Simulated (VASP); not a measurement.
# Ge4Pd (P6/mmm) in VASP: single point with PBE

Aim: the single point of Ge4Pd with PBE.

Everything below comes from runs of VASP 6.6.1. Logs are shortened: lines on timing, memory, paths and dates and some standing lists are left out, and cuts for length are marked.

**1. The cell of the first run**

It takes space group P6/mmm (No. 191, hexagonal). The conventional cell has a = 4.632 Å, b = 4.632 Å, c = 5.364 Å, α = 90.00°, β = 90.00°, γ = 120.00°. Within 3.5 Å of Ge (site symmetry -6m2) lie 5 Ge at 2.67 to 2.68 Å and 3 Pd at 2.67 Å. Within 3.5 Å of Ge (site symmetry -6m2) lie 5 Ge at 2.67 to 2.68 Å. Pd (site symmetry 6/mmm) has 6 Ge at 2.67 Å within 3.5 Å.

The cell was generated, and may not be a known phase.

**2. Single point, PBE, collinear spin**

Contents of INCAR:

```
SYSTEM = Ge4Pd
ALGO = Normal
EDIFF = 1E-6
ENCUT = 520
GGA = PE
ISIF = 2
ISMEAR = 0
ISPIN = 2
LASPH = .TRUE.
LCHARG = .FALSE.
LMAXMIX = 4
LORBIT = 11
LREAL = .FALSE.
LWAVE = .FALSE.
MAGMOM = 0 0 0 0 1
NBANDS = 45
NELM = 150
PREC = Accurate
SIGMA = 0.1
```

Contents of KPOINTS:

```
k-points
0
G
  6 6 4
  0 0 0
```

Contents of POSCAR:

```
Ge4Pd
1.0
    4.6317970631      0.0000000000      0.0000000000
   -2.3158985316      4.0112539218      0.0000000000
    0.0000000000      0.0000000000      5.3642974234
Ge Pd
4 1
Direct
    0.3333333333      0.6666666667      0.5000000000
    0.6666666667      0.3333333333      0.5000000000
    0.3333333333      0.6666666667      0.0000000000
    0.6666666667      0.3333333333      0.0000000000
    0.0000000000      0.0000000000      0.5000000000
```

Potentials or basis: VASP PAW PBE potentials, release 64 (Ge_d, Pd).

The run is started by

```
cat potpaw_PBE.64/Ge_d/POTCAR potpaw_PBE.64/Pd/POTCAR > POTCAR
mpirun -np 1 vasp_std > vasp.out
```

OUTCAR:

```text
SYSTEM = Ge4Pd
   EDIFF = 1E-6
   ENCUT = 520
   GGA = PE
   ISIF = 2
   ISMEAR = 0
   ISPIN = 2
   LASPH = .TRUE.
   LORBIT = 11
   LREAL = .FALSE.
   NELM = 150
   PREC = Accurate

 ion  position               nearest neighbor table
   1  0.333  0.667  0.500-   2 2.67   2 2.67   5 2.67   5 2.67   5 2.67   2 2.67   3 2.68   3 2.68

   2  0.667  0.333  0.500-   1 2.67   1 2.67   5 2.67   5 2.67   5 2.67   1 2.67   4 2.68   4 2.68

   3  0.333  0.667  0.000-   4 2.67   4 2.67   4 2.67   1 2.68   1 2.68
   4  0.667  0.333  0.000-   3 2.67   3 2.67   3 2.67   2 2.68   2 2.68
   5  0.000  0.000  0.500-   1 2.67   2 2.67   2 2.67   1 2.67   2 2.67   1 2.67

  LATTYP: Found a hexagonal cell.
 ALAT       =     4.6317970631
 C/A-ratio  =     1.1581460393

  Lattice vectors:

 A1 = (   4.6317970631,   0.0000000000,   0.0000000000)
 A2 = (  -2.3158985316,   4.0112539218,   0.0000000000)
 A3 = (   0.0000000000,   0.0000000000,   5.3642974234)

Analysis of symmetry for initial positions (statically):
=====================================================================
 Subroutine PRICEL returns:
 Original cell was already a primitive cell.

 Routine SETGRP: Setting up the symmetry group for a
 hexagonal supercell.

 Subroutine GETGRP returns: Found 24 space group operations
 (whereof 24 operations were pure point group operations)
 out of a pool of 24 trial point group operations.

The static configuration has the point symmetry D_6h.

Analysis of symmetry for dynamics (positions and initial velocities):
=====================================================================
 Subroutine PRICEL returns:
 Original cell was already a primitive cell.

 Routine SETGRP: Setting up the symmetry group for a
 hexagonal supercell.

 Subroutine GETGRP returns: Found 24 space group operations
 (whereof 24 operations were pure point group operations)
 out of a pool of 24 trial point group operations.

The dynamic configuration has the point symmetry D_6h.

Analysis of structural, dynamic, and magnetic symmetry:
=====================================================================
 Subroutine PRICEL returns:
 Original cell was already a primitive cell.

 Routine SETGRP: Setting up the symmetry group for a
 hexagonal supercell.

 Subroutine GETGRP returns: Found 24 space group operations
[... 133 lines left out ...]
   IVDW    =     0    specifies the selected vdW correction
   LEPSILON=     F    determine dielectric tensor
   LRPA    =     F    only Hartree local field effects (RPA)
 spin polarized calculation
 Gauss-broadening in eV      SIGMA  =   0.10
  energy-cutoff  :      520.00
  volume of cell :       99.66
 maximum number of plane-waves:      2698
 NGX is ok and might be reduce to    36

 number of electron      65.9999937 magnetization      -0.0201096

 number of electron      65.9999937 magnetization       0.0000922

 Free energy of the ion-electron system (eV)
  ---------------------------------------------------
  ext. energy  EPLUGINS =         0.00000000
  ---------------------------------------------------
  free energy    TOTEN  =       -22.66394350 eV

  energy without entropy =      -22.64988486  energy(sigma->0) =      -22.65691418

 E-fermi :   5.8567     XC(G=0): -10.8727

 val. band max:        5.8029898845   @ k =   0.1667  -0.0000   0.2500
 cond. band min:       5.8966912690   @ k =   0.3333   0.1667   0.2500
 fundamental gap:      0.0937013844
 Fermi energy:         5.8567105487

 spin component 1

 k-point     1 :       0.0000    0.0000    0.0000
  band No.  band energies     occupation
      1     -18.7396      1.00000
      2     -18.6503      1.00000
      3     -18.6347      1.00000
      4     -18.6347      1.00000
      5     -18.6200      1.00000
      6     -18.6200      1.00000
[... 997 lines left out ...]
     44      14.5962      0.00000
     45      14.9923      0.00000
 Fermi energy:         5.8567105487

 spin component 2

 k-point     1 :       0.0000    0.0000    0.0000
  band No.  band energies     occupation
      1     -18.7396      1.00000
      2     -18.6503      1.00000
      3     -18.6347      1.00000
      4     -18.6347      1.00000
      5     -18.6200      1.00000
      6     -18.6200      1.00000
[... 997 lines left out ...]
     44      14.5962      0.00000
     45      14.9924      0.00000

------------------------ aborting loop because EDIFF is reached ----------------------------------------

  FORCE on cell =-STRESS in cart. coord.  units (eV):
  Direction    XX          YY          ZZ          XY          YZ          ZX
  --------------------------------------------------------------------------------------
  -------------------------------------------------------------------------------------
  Total       -0.0758557     -0.0758557      0.1185483      0.0000000      0.0000000     -0.0000000
  in kB       -1.2194287     -1.2194287      1.9057381      0.0000000      0.0000000     -0.0000000
  external PRESSURE =      -0.1777065 kB  Pullay stress =       0.0000000 kB

 VOLUME and BASIS-vectors are now :
 -----------------------------------------------------------------------------
  energy-cutoff  :      520.00
  volume of cell :       99.66
      direct lattice vectors                 reciprocal lattice vectors
     4.631797063  0.000000000  0.000000000     0.215898924  0.124649302  0.000000000
    -2.315898532  4.011253922  0.000000000     0.000000000  0.249298603  0.000000000
     0.000000000  0.000000000  5.364297423     0.000000000  0.000000000  0.186417702

 POSITION                                       TOTAL-FORCE (eV/Angst)
 -----------------------------------------------------------------------------------
     -0.00000      2.67417      2.68215        -0.000000      0.000000      0.000000
      2.31590      1.33708      2.68215         0.000000     -0.000000     -0.000000
     -0.00000      2.67417      0.00000        -0.000000      0.000000     -0.000000
      2.31590      1.33708      0.00000         0.000000     -0.000000      0.000000
      0.00000      0.00000      2.68215        -0.000000     -0.000000     -0.000000
 -----------------------------------------------------------------------------------
    total drift:                                0.000000      0.000000      0.000000

  FREE ENERGIE OF THE ION-ELECTRON SYSTEM (eV)
  ---------------------------------------------------
  free  energy   TOTEN  =       -22.6639435039 eV

  energy  without entropy=      -22.6498848607  energy(sigma->0) =      -22.65691418

 total charge

# of ion       s       p       d       tot
------------------------------------------
    1        1.183   1.078  10.050  12.311
    2        1.183   1.078  10.050  12.311
    3        1.210   1.010  10.009  12.229
    4        1.210   1.010  10.009  12.229
    5        0.430   0.362   8.627   9.419
--------------------------------------------------
tot          5.215   4.538  48.745  58.497

 magnetization (x)

# of ion       s       p       d       tot
------------------------------------------
    1       -0.000   0.000   0.000  -0.000
    2       -0.000   0.000   0.000  -0.000
    3        0.000  -0.000  -0.000  -0.000
    4        0.000  -0.000  -0.000  -0.000
    5       -0.000   0.000  -0.000  -0.000
--------------------------------------------------
tot         -0.000   0.000  -0.000  -0.000
```

OSZICAR:

```text
N       E                     dE             d eps       ncg     rms          rms(c)
DAV:   1     0.674992866753E+03    0.67499E+03   -0.29887E+04  4811   0.392E+03
DAV:   2     0.100190483345E+03   -0.57480E+03   -0.54523E+03  3788   0.920E+02
DAV:   3    -0.151216226867E+02   -0.11531E+03   -0.11206E+03  3960   0.213E+02
DAV:   4    -0.225773394024E+02   -0.74557E+01   -0.73813E+01  4382   0.625E+01
DAV:   5    -0.227535646536E+02   -0.17623E+00   -0.17609E+00  4210   0.106E+01    0.681E+00
DAV:   6    -0.227394349183E+02    0.14130E-01   -0.71997E-01  4831   0.682E+00    0.350E+00
DAV:   7    -0.226839959177E+02    0.55439E-01   -0.24333E-01  4538   0.469E+00    0.207E+00
DAV:   8    -0.226640114686E+02    0.19984E-01   -0.60622E-02  4208   0.342E+00    0.523E-01
DAV:   9    -0.226637411511E+02    0.27032E-03   -0.67180E-03  5038   0.968E-01    0.146E-01
DAV:  10    -0.226638711537E+02   -0.13000E-03   -0.16395E-03  4324   0.355E-01    0.761E-02
DAV:  11    -0.226639231645E+02   -0.52011E-04   -0.12649E-04  4158   0.805E-02    0.368E-02
DAV:  12    -0.226639384781E+02   -0.15314E-04   -0.27115E-05  4034   0.537E-02    0.143E-02
DAV:  13    -0.226639428748E+02   -0.43967E-05   -0.65357E-06  4027   0.351E-02    0.490E-03
DAV:  14    -0.226639435039E+02   -0.62912E-06   -0.11375E-06  3007   0.122E-02
   1 F= -.22663944E+02 E0= -.22656914E+02  d E =-.140586E-01  mag=    -0.0000
```

stdout:

```text
POSCAR found type information on POSCAR GePd
 POSCAR found :  2 types and       5 ions
 scaLAPACK will be used
 LDA part: xc-table for (Slater+PW92), standard interpolation
 POSCAR, INCAR and KPOINTS ok, starting setup
 FFT: planning ... GRIDC
 FFT: planning ... GRID_SOFT
 FFT: planning ... GRID
 WAVECAR not read
 entering main loop
```

Wall time 76 s (1 thread of Intel Xeon 6975P-C (Granite Rapids), shared host); peak memory 0.33 GiB.

What came out:

- Free energy: -22.6639 eV
- Pressure: 0.0 GPa
- Band gap on the k mesh: zero (filled and empty bands overlap)
- Net moment: 0.00 μB per cell
- Valence electrons inside the program's atomic spheres: Ge 12.31, 12.23 (each value once); Pd 9.42

The gap in the log of VASP goes by the Fermi energy; the results here count the filled bands.